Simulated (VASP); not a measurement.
# TbHgB4 (Immm) in VASP: notebook

The runs below take TbHgB4 through single point, with PBE.

All numbers are computed with VASP 6.6.1; they aren't measurements. Logs are shortened: lines on timing, memory, paths and dates and some standing lists are left out, and cuts for length are marked.

## 1. The cell of the first run

Symmetry: Immm, No. 71, orthorhombic system. The conventional cell has a = 3.257 Å, b = 5.414 Å, c = 8.643 Å, α = 90.00°, β = 90.00°, γ = 90.00°. Within 3.7 Å of Tb (site symmetry mmm) lie 12 B at 2.78 to 2.87 Å and 4 Hg at 3.16 Å and 2 Tb at 3.26 Å. Within 2.4 Å of B (site symmetry m) lie 3 B at 1.80 to 1.99 Å. Hg (site symmetry mmm) has 12 B at 2.65 to 2.99 Å and 4 Tb at 3.16 Å and 2 Hg at 3.26 Å within 3.5 Å.

## 2. Single point, PBE (12.70 Å³/atom)

The input, INCAR:

```
SYSTEM = TbHgB4
PREC = Accurate ; ENCUT = 500
EDIFF = 1E-6 ; ISMEAR = 0
SIGMA = 0.1 ; LREAL = .False.
LASPH = .True. ; NELM = 200
ALGO = Normal ; ISIF = 2
LWAVE = .False. ; LCHARG = .False.
GGA = PE ; NBANDS = 26
GGA_COMPAT = .False. ; LMAXMIX = 6
```

The input, KPOINTS:

```
regular mesh
0
Gamma
  12 12 12
  0 0 0
```

The input, POSCAR:

```
TbHgB4
1.0
   -1.6287253676      2.7068071926      4.3216031937
    1.6287253676     -2.7068071926      4.3216031937
    1.6287253676      2.7068071926     -4.3216031937
Tb B Hg
1 4 1
Direct
    0.5000000000      0.5000000000      0.0000000000
    0.0829752951      0.7667089240      0.3162663711
    0.4504425528      0.7667089240      0.6837336289
    0.9170247049      0.2332910760      0.6837336289
    0.5495574472      0.2332910760      0.3162663711
    0.0000000000      0.0000000000      0.0000000000
```

Potentials or basis: VASP PAW PBE potentials, release 64 (Tb_3, B, Hg), 4f in core.

Launch:

```
cat potpaw_PBE.64/Tb_3/POTCAR potpaw_PBE.64/B/POTCAR potpaw_PBE.64/Hg/POTCAR > POTCAR
mpirun -np 1 vasp_std > vasp.out
```

OUTCAR:

```text
SYSTEM = TbHgB4
   PREC = Accurate
   ENCUT = 500
   EDIFF = 1E-6
   ISMEAR = 0
   LREAL = .False.
   LASPH = .True.
   NELM = 200
   ISIF = 2
   GGA = PE

 ion  position               nearest neighbor table
   1  0.500  0.500  0.000-   4 2.78   2 2.78   4 2.78   2 2.78   3 2.78   5 2.78   3 2.78   5 2.78
                             5 2.87   3 2.87   2 2.87   4 2.87   6 3.16   6 3.16   6 3.16   6 3.16
   2  0.083  0.767  0.316-   4 1.80   4 1.80   3 1.99   6 2.65   1 2.78   1 2.78   1 2.87   6 2.99
                             6 2.99
   3  0.450  0.767  0.684-   5 1.80   5 1.80   2 1.99   6 2.65   1 2.78   1 2.78   1 2.87   6 2.99
                             6 2.99
   4  0.917  0.233  0.684-   2 1.80   2 1.80   5 1.99   6 2.65   1 2.78   1 2.78   1 2.87   6 2.99
                             6 2.99
   5  0.550  0.233  0.316-   3 1.80   3 1.80   4 1.99   6 2.65   1 2.78   1 2.78   1 2.87   6 2.99
                             6 2.99
   6  0.000  0.000  0.000-   2 2.65   4 2.65   5 2.65   3 2.65   5 2.99   3 2.99   5 2.99   3 2.99
                             2 2.99   4 2.99   2 2.99   4 2.99   1 3.16   1 3.16   1 3.16   1 3.16

  LATTYP: Found a body centered orthorhombic cell.
 ALAT       =     3.2574507352
 B/A-ratio  =     1.6619175009
 C/A-ratio  =     2.6533651895

  Lattice vectors:

 A1 = (  -1.6287253676,   2.7068071926,   4.3216031937)
 A2 = (   1.6287253676,  -2.7068071926,   4.3216031937)
 A3 = (   1.6287253676,   2.7068071926,  -4.3216031937)

Analysis of symmetry for initial positions (statically):
=====================================================================
 Subroutine PRICEL returns:
 Original cell was already a primitive cell.

 Routine SETGRP: Setting up the symmetry group for a
 body centered orthorhombic supercell.

 Subroutine GETGRP returns: Found  8 space group operations
 (whereof  8 operations were pure point group operations)
 out of a pool of  8 trial point group operations.

The static configuration has the point symmetry D_2h.

Analysis of symmetry for dynamics (positions and initial velocities):
=====================================================================
 Subroutine PRICEL returns:
 Original cell was already a primitive cell.

 Routine SETGRP: Setting up the symmetry group for a
 body centered orthorhombic supercell.

 Subroutine GETGRP returns: Found  8 space group operations
 (whereof  8 operations were pure point group operations)
 out of a pool of  8 trial point group operations.

The dynamic configuration has the point symmetry D_2h.

 Subroutine INISYM returns: Found  8 space group operations
 (whereof  8 operations are pure point group operations),
 and found     1 'primitive' translations

----------------------------------------------------------------------------------------

                                     Primitive cell

  volume of cell :      76.2097

  direct lattice vectors                    reciprocal lattice vectors
    -1.628725368  2.706807193  4.321603194     0.000000000  0.184719474  0.115697804
     1.628725368 -2.706807193  4.321603194     0.306988526  0.000000000  0.115697804
     1.628725368  2.706807193 -4.321603194     0.306988526  0.184719474  0.000000000

  length of vectors
     5.353111774  5.353111774  5.353111774     0.217961616  0.328066970  0.358278159

  position of ions in fractional coordinates (direct lattice)
     0.500000000  0.500000000  0.000000000
     0.082975295  0.766708924  0.316266371
     0.450442553  0.766708924  0.683733629
     0.917024705  0.233291076  0.683733629
     0.549557447  0.233291076  0.316266371
     0.000000000  0.000000000  0.000000000

  ion indices of the primitive-cell ions
   primitive index   ion index
                 1           1
                 2           2
                 3           3
                 4           4
                 5           5
                 6           6

----------------------------------------------------------------------------------------

 KPOINTS: regular mesh

Automatic generation of k-mesh.
 Grid dimensions read from file:
 generate k-points for:   12   12   12

 Generating k-lattice:

  Cartesian coordinates                     Fractional coordinates (reciprocal lattice)
     0.000000000  0.015393289  0.009641484     0.083333333  0.000000000  0.000000000
     0.025582377  0.000000000  0.009641484     0.000000000  0.083333333  0.000000000
     0.025582377  0.015393289  0.000000000     0.000000000  0.000000000  0.083333333

  Length of vectors
     0.018163468  0.027338914  0.029856513

  Shift w.r.t. Gamma in fractional coordinates (k-lattice)
     0.000000000  0.000000000  0.000000000

 Subroutine IBZKPT returns following result:
 ===========================================

 Found    280 irreducible k-points:

 Following reciprocal coordinates:
            Coordinates               Weight
  0.000000  0.000000  0.000000      1.000000
  0.083333  0.000000 -0.000000      4.000000
  0.166667  0.000000 -0.000000      4.000000
  0.250000  0.000000  0.000000      4.000000
  0.333333 -0.000000  0.000000      4.000000
  0.416667  0.000000  0.000000      4.000000
[... 16 lines left out ...]
  0.250000  0.166667  0.000000      8.000000
  0.333333  0.166667  0.000000      8.000000
 [... further k-points ...]
   k-points           NKPTS =    280   k-points in BZ     NKDIM =    280   number of bands    NBANDS=     26
   number of dos      NEDOS =    301   number of ions     NIONS =      6
   total plane-waves  NPLWV =  64000
   dimension x,y,z NGX =    40 NGY =   40 NGZ =   40
   dimension x,y,z NGXF=    80 NGYF=   80 NGZF=   80
   ions per type =               1   4   1
   NGX,Y,Z   is equivalent  to a cutoff of  12.42, 12.42, 12.42 a.u.
   NGXF,Y,Z  is equivalent  to a cutoff of  24.84, 24.84, 24.84 a.u.
 SYSTEM =  TbHgB4
   PREC   = accura    normal or accurate (medium, high low for compatibility)
   ISTART =      0    job   : 0-new  1-cont  2-samecut
   ICHARG =      2    charge: 1-file 2-atom 10-const
   ISPIN  =      1    spin polarized calculation?
   LNONCOLLINEAR =      F non collinear calculations
   LSORBIT =      F    spin-orbit coupling
   LASPH  =      T    aspherical Exc in radial PAW
   ENCUT  =  500.0 eV  36.75 Ry    6.06 a.u.   9.76  9.76  9.76*2*pi/ulx,y,z
   NELM   =    200;   NELMIN=  2; NELMDL= -5     # of ELM steps
   EDIFF  = 0.1E-05   stopping-criterion for ELM
   LREAL  =      F    real-space projection
   EDIFFG = 0.1E-04   stopping-criterion for IOM
   NSW    =      0    number of steps for IOM
   IBRION =     -1    ionic relax: 0-MD 1-quasi-New 2-CG
   NFREE  =      0    steps in history (QN), initial steepest desc. (CG)
   ISIF   =      2    stress and relaxation
   ISYM   =      2    0-nonsym 1-usesym 2-fastsym
   POTIM  = 0.5000    time-step for ionic-motion
   TEBEG  =    0.0;   TEEND  =   0.0 temperature during run
   PSTRESS=    0.0 pullay stress
   NELECT =      33.0000    total number of electrons
   NUPDOWN=      -1.0000    fix difference up-down
   EMIN   =  10.00;   EMAX   =-10.00  energy-range for DOS
   EFERMI =   0.00;   METHOD = LEGACY
   ISMEAR =     0;   SIGMA  =   0.10  broadening in eV -4-tet -1-fermi 0-gaus
   EFERMI_NEDOS =   21; number of points for ismear=-14 and -15
   IALGO  =     38    algorithm
   IMIX   =      4    mixing-type and parameters
     AMIX     =   0.40;   BMIX     =  1.00
     AMIX_MAG =   1.60;   BMIX_MAG =  1.00
  volume/ion in A,a.u.               =      12.70        85.71
  Fermi-wavevector in a.u.,A,eV,Ry     =   1.238538  2.340498 20.871027  1.533977
  Thomas-Fermi vector in A             =   2.373059
   LORBIT       =      0    0 simple, 1 ext, 2 COOP (PROOUT), +10 PAW based schemes
   GGA     = PE    functional components
   LHFCALC =     F    Hartree Fock is set to
   AEXX    =    0.0000 exact exchange contribution
   IVDW    =     0    specifies the selected vdW correction
   LEPSILON=     F    determine dielectric tensor
   LRPA    =     F    only Hartree local field effects (RPA)
 non-spin polarized calculation
 Gauss-broadening in eV      SIGMA  =   0.10
  energy-cutoff  :      500.00
  volume of cell :       76.21
 maximum number of plane-waves:      1958
   NGX = 19   NGY = 19   NGZ = 19

 number of electron      33.0000001 magnetization

 Free energy of the ion-electron system (eV)
  ---------------------------------------------------
  ext. energy  EPLUGINS =         0.00000000
  ---------------------------------------------------
  free energy    TOTEN  =       -31.43300794 eV

  energy without entropy =      -31.42631187  energy(sigma->0) =      -31.42965991

 E-fermi :   4.6062     XC(G=0): -11.4644

 val. band max:        4.5884416885   @ k =  -0.4167   0.5000   0.2500
 cond. band min:       4.6088476448   @ k =   0.4167   0.2500   0.0833
 fundamental gap:      0.0204059563
 Fermi energy:         4.6062151326

 k-point     1 :       0.0000    0.0000    0.0000
  band No.  band energies     occupation
      1     -17.4564      2.00000
      2     -17.3202      2.00000
      3     -16.9000      2.00000
      4      -6.9347      2.00000
      5      -4.3340      2.00000
      6      -3.2194      2.00000
[... 18 lines left out ...]
     25      10.9455      0.00000
     26      11.3944      0.00000

 k-point     2 :       0.0833    0.0000   -0.0000
  band No.  band energies     occupation
      1     -17.4586      2.00000
      2     -17.3215      2.00000
      3     -16.9003      2.00000
      4      -6.8841      2.00000
      5      -4.3541      2.00000
      6      -3.2175      2.00000
[... 18 lines left out ...]
     25      10.8818      0.00000
     26      11.5894      0.00000

 k-point     3 :       0.1667    0.0000   -0.0000
  band No.  band energies     occupation
      1     -17.4647      2.00000
      2     -17.3248      2.00000
      3     -16.9010      2.00000
      4      -6.7355      2.00000
      5      -4.4204      2.00000
      6      -3.2123      2.00000
[... 18 lines left out ...]
     25      10.9714      0.00000
     26      12.0911      0.00000

 k-point     4 :       0.2500    0.0000    0.0000
  band No.  band energies     occupation
      1     -17.4731      2.00000
      2     -17.3293      2.00000
      3     -16.9020      2.00000
      4      -6.4978      2.00000
      5      -4.5509      2.00000
      6      -3.2046      2.00000
[... 18 lines left out ...]
     25      10.8191      0.00000
     26      12.7218      0.00000

 k-point     5 :       0.3333   -0.0000    0.0000
  band No.  band energies     occupation
      1     -17.4816      2.00000
      2     -17.3336      2.00000
      3     -16.9031      2.00000
      4      -6.1861      2.00000
      5      -4.7665      2.00000
      6      -3.1964      2.00000
[... 18 lines left out ...]
     25      10.4833      0.00000
     26      12.8287      0.00000

 k-point     6 :       0.4167    0.0000    0.0000
  band No.  band energies     occupation
      1     -17.4879      2.00000
      2     -17.3367      2.00000
      3     -16.9038      2.00000
      4      -5.8227      2.00000
      5      -5.0708      2.00000
      6      -3.1905      2.00000
[... 427 lines left out ...]
 k-point    21 :       0.0833    0.1667    0.0000
  band No.  band energies     occupation
      1     -17.4316      2.00000
      2     -17.2904      2.00000
      3     -17.1506      2.00000
      4      -6.4108      2.00000
      5      -4.0794      2.00000
      6      -2.9437      2.00000
[... 18 lines left out ...]
     25      11.5797      0.00000
     26      11.8414      0.00000

 k-point    22 :       0.1667    0.1667    0.0000
  band No.  band energies     occupation
      1     -17.4364      2.00000
      2     -17.2943      2.00000
      3     -17.1505      2.00000
      4      -6.2258      2.00000
      5      -4.1432      2.00000
      6      -2.9468      2.00000
[... 18 lines left out ...]
     25      11.6484      0.00000
     26      11.9354      0.00000

 k-point    23 :       0.2500    0.1667    0.0000
  band No.  band energies     occupation
      1     -17.4426      2.00000
      2     -17.2980      2.00000
      3     -17.1504      2.00000
      4      -5.9710      2.00000
      5      -4.3019      2.00000
      6      -2.9420      2.00000
[... 18 lines left out ...]
     25      11.2790      0.00000
     26      12.0446      0.00000

 k-point    24 :       0.3333    0.1667    0.0000
  band No.  band energies     occupation
      1     -17.4483      2.00000
      2     -17.3006      2.00000
      3     -17.1503      2.00000
      4      -5.6678      2.00000
      5      -4.5675      2.00000
      6      -2.9327      2.00000
[... 18 lines left out ...]
     25      11.4749      0.00000
     26      11.9492      0.00000

 [... further k-points ...]
[... 5 lines left out ...]
  --------------------------------------------------------------------------------------
  -------------------------------------------------------------------------------------
  Total       -3.3524200     -3.3265421     -3.3457045      0.0000000      0.0000000      0.0000000
  in kB      -70.4788721    -69.9348344    -70.3376898      0.0000000      0.0000000      0.0000000
  external PRESSURE =     -70.2504654 kB  Pullay stress =       0.0000000 kB

 VOLUME and BASIS-vectors are now :
 -----------------------------------------------------------------------------
  energy-cutoff  :      500.00
  volume of cell :       76.21
      direct lattice vectors                 reciprocal lattice vectors
    -1.628725368  2.706807193  4.321603194     0.000000000  0.184719474  0.115697804
     1.628725368 -2.706807193  4.321603194     0.306988526  0.000000000  0.115697804
     1.628725368  2.706807193 -4.321603194     0.306988526  0.184719474  0.000000000

 POSITION                                       TOTAL-FORCE (eV/Angst)
 -----------------------------------------------------------------------------------
      0.00000      0.00000      4.32160        -0.000000     -0.000000     -0.000000
      1.62873     -0.99466      2.30522        -0.000000      0.005114     -0.002323
      1.62873      0.99466      2.30522         0.000000     -0.005114     -0.002323
      0.00000      3.70147      2.01638         0.000000     -0.005114      0.002323
     -0.00000      1.71214      2.01638        -0.000000      0.005114      0.002323
      0.00000      0.00000      0.00000        -0.000000     -0.000000     -0.000000
 -----------------------------------------------------------------------------------
    total drift:                                0.000000     -0.000000      0.000000

  FREE ENERGIE OF THE ION-ELECTRON SYSTEM (eV)
  ---------------------------------------------------
  free  energy   TOTEN  =       -31.4330079400 eV

  energy  without entropy=      -31.4263118701  energy(sigma->0) =      -31.42965991
```

Wall time 11 min (1 thread of Intel Xeon Platinum 8488C (Sapphire Rapids), shared host); peak memory 0.65 GiB.

Results:

```
Free energy            : -31.4330 eV
Pressure               : -7.0 GPa
Largest force          : 0.006 eV/Å
Band gap on the k mesh : zero (an odd number of electrons rules out a gap without spin polarisation)
```

Forces in eV/Å, atoms in the order of the input:
```
Tb   0.000  0.000  0.000
B    0.000  0.005 -0.002
B    0.000 -0.005 -0.002
B    0.000 -0.005  0.002
B    0.000  0.005  0.002
Hg   0.000  0.000  0.000
```

Caveat: the cell stands under tension; spin-orbit coupling is left out, which moves the levels of the heavy elements; the 4f electrons are frozen in the core, so they carry no moment and show no levels; an odd number of electrons without spin polarisation forces a metal; a magnetic or distorted state may lie lower.

## 3. Single point, PBE (13.18 Å³/atom)

This run uses another cell than the first one, of 13.18 Å³/atom.

The input, INCAR:

```
ALGO = Normal
EDIFF = 1E-6
ENCUT = 500
GGA = PE
GGA_COMPAT = False
ISIF = 2
ISMEAR = 0
LASPH = True
LCHARG = False
LMAXMIX = 6
LREAL = False
LWAVE = False
NBANDS = 26
NELM = 200
PREC = Accurate
SIGMA = 0.1
```

The input, KPOINTS:

```
k-points
0
Gamma
  12 12 12
```

The input, POSCAR:

```
TbHgB4
1.0
   -1.6394721518      2.7421656923      4.3978372455
    1.6394721518     -2.7421656923      4.3978372455
    1.6394721518      2.7421656923     -4.3978372455
Tb B Hg
1 4 1
Direct
    0.5000000000      0.5000000000      0.0000000000
    0.0814946974      0.7664576292      0.3150370682
    0.4514205610      0.7664576292      0.6849629318
    0.9185053026      0.2335423708      0.6849629318
    0.5485794390      0.2335423708      0.3150370682
    0.0000000000      0.0000000000      0.0000000000
```

Potentials or basis: VASP PAW PBE potentials, release 64 (Tb_3, B, Hg), 4f in core.

Launch:

```
cat potpaw_PBE.64/Tb_3/POTCAR potpaw_PBE.64/B/POTCAR potpaw_PBE.64/Hg/POTCAR > POTCAR
mpirun -np 1 vasp_std > vasp.out
```

Wall time 11 min (1 thread of Intel Xeon Platinum 8488C (Sapphire Rapids), shared host); peak memory 0.66 GiB.

The run converged. Its results:

| Property | Result |
| --- | --- |
| Free energy | -31.2729 eV |
| Pressure | -10.8 GPa |
| Largest force | 0.005 eV/Å |
| Band gap on the k mesh | zero (an odd number of electrons rules out a gap without spin polarisation) |

Forces on the atoms (eV/Å):
```
Tb   0.000  0.000  0.000
B    0.000  0.005 -0.001
B    0.000 -0.005 -0.001
B    0.000 -0.005  0.001
B    0.000  0.005  0.001
Hg   0.000  0.000  0.000
```

Levels at points of the mesh, in eV from the Fermi level:
```csv
k point,band 14,band 15,band 16,band 17,band 18,band 19,band 20,band 21
"(0.00, 0.00, 0.00)",-2.21,-2.13,-1.29,-0.48,2.63,4.31,4.80,4.83
"(0.50, 0.00, 0.00)",-1.78,-1.71,-1.19,-0.19,1.90,2.03,3.89,4.65
"(0.00, 0.50, 0.00)",-2.99,-2.65,-1.84,-1.63,1.74,2.83,3.22,3.87
"(0.50, 0.50, 0.00)",-2.38,-1.77,-1.13,0.67,1.32,2.76,2.79,3.51
"(0.50, 0.50, 0.50)",-1.07,-0.41,0.37,1.24,2.00,3.04,3.62,3.66
```

Caveat: the cell stands under tension; spin-orbit coupling is left out, which moves the levels of the heavy elements; the 4f electrons are frozen in the core, so they carry no moment and show no levels; an odd number of electrons without spin polarisation forces a metal; a magnetic or distorted state may lie lower. Spin polarisation is off, so any magnetic state and its effect on volume and gap are missing.

The gap in the log of VASP goes by the Fermi energy; the results here count the filled bands.